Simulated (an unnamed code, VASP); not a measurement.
## Two plane-wave programs on MnS

Contents of INCAR:

```
PREC     = Accurate       # precision mode
ENCUT    = 600            # plane-wave cutoff, eV
EDIFF    = 1E-7           # SCF threshold, eV
ISMEAR   = -1             # smearing method
SIGMA    = 0.05           # smearing width, eV
LREAL    = False          # projectors in reciprocal space
LASPH    = True           # aspherical terms in the spheres
NELM     = 150            # most SCF steps
ALGO     = Normal         # electronic algorithm
ISIF     = 3              # what is computed and relaxed
LWAVE    = False          # write WAVECAR
LCHARG   = False          # write CHGCAR
ISPIN    = 2              # spin polarisation
MAGMOM   = 4 0            # initial moments
LORBIT   = 11             # projections on sites
LMAXMIX  = 4              # l up to which the mixer works
LDAU     = True           # DFT+U
LDAUTYPE = 2            
LDAUL    = 2 -1           # shell
LDAUU    = 8 0            # U, eV
LDAUJ    = 0 0          
LDAUPRINT= 1            
GGA      = PS             # functional
IBRION   = 2              # ionic algorithm
NSW      = 60             # ionic steps
EDIFFG   = -0.01          # ionic threshold
```

KPOINTS

```
Automatic mesh
0
Gamma
  9 9 9
```

POSCAR

```
MnS
1.0
    0.0000000000      2.4734634191      2.4734634191
    2.4734634191      0.0000000000      2.4734634191
    2.4734634191      2.4734634191      0.0000000000
Mn S
1 1
Direct
    0.0000000000      0.0000000000      0.0000000000
    0.7500000000      0.7500000000      0.7500000000
```

The input input.yaml:

```yaml
crystal:
  lattice:
    - [0.0, 2.4734634191, 2.4734634191]
    - [2.4734634191, 0.0, 2.4734634191]
    - [2.4734634191, 2.4734634191, 0.0]
  atoms:
    - { symbol: Mn, position: [0.0, 0.0, 0.0], spin: 4.0 }
    - { symbol: S, position: [0.75, 0.75, 0.75] }
hamiltonian:
  xc: pbesol
  pseudopotentials: { kind: paw }
  hubbard: { sites: [{ species: Mn, l: d, u_eff: 8.0 }] }
magnetization:
  spin_polarized: true
kpoints:
  mp_grid: { grid: [9, 9, 9] }
scf:
  occupations: { method: fermi_dirac, width: 0.05 }
output:
  forces: true
  stress: true
  eigenvalues: true
relax:
  f_tol: 0.01
  max_steps: 40
  cell: { stress_tol: 0.05 }
```

Alike in both runs: task relaxation of cell and atoms; functional PBEsol; k mesh 9 × 9 × 9; occupations fermi-dirac, width 0.05 eV; collinear spin; Hubbard terms Mn d U = 8.0 eV.

```csv
,VASP,unnamed code
version,VASP 6.6.1,unnamed code
potentials or method,"VASP PAW PBE potentials, release 64 (Mn_pv, S)",unnamed-code PAW
plane-wave cutoff (eV),600,420
valence electrons in the cell,19,21
```

VASP gave:

- gap on the k mesh at the Fermi level, each at its own relaxed structure (eV): 1.50
- net moment per atom (μB): 2.50
- size of the moment on the site where the two differ most (μB): 4.72
- relaxed volume (Å³/atom): 23.53
- relaxed cell length with the largest relative difference (Å): 4.052

Question: Estimate the unnamed code's values.

Answer: gap on the k mesh at the Fermi level, each at its own relaxed structure (eV): 1.28; net moment per atom (μB): 2.50; size of the moment on the site where the two differ most (μB): 4.50; relaxed volume (Å³/atom): 23.68; relaxed cell length with the largest relative difference (Å): 4.061.

VASP's potentials were made for PBE, not for PBEsol. Site moments also hang on the region over which each program counts them. The programs project onto different local orbitals, so the same U acts differently, and such runs can settle in different states. VASP's potentials hold 19 valence electrons a cell and the unnamed code's 21, so a difference there can come from the potentials and not from the codes.

Noted on VASP's run: the volume moved by over 15 %. Noted on the unnamed code's run: the magnetic or orbital state may not be the lowest; the volume moved by over 15 %; odd divisions of the mesh miss points on the zone boundary, where band edges often lie, so the gap on the mesh can be too wide; the plane-wave basis is chosen anew once the cell has moved, so the energies of steps on either side of that aren't comparable.

How long it took:

- unnamed code: 33 s of wall time on 2 threads of an Arm Neoverse V1, started by `dft run input.yaml --threads 2 --pin off --max-ram 5632MiB --backend cpu --events-out ev --progress --plain --runs-dir out`.

Each time is that of a single run on a host shared with other jobs, which can slow it. The unnamed code's time covers its whole relaxation, of 11 steps. The unnamed code was a development build.
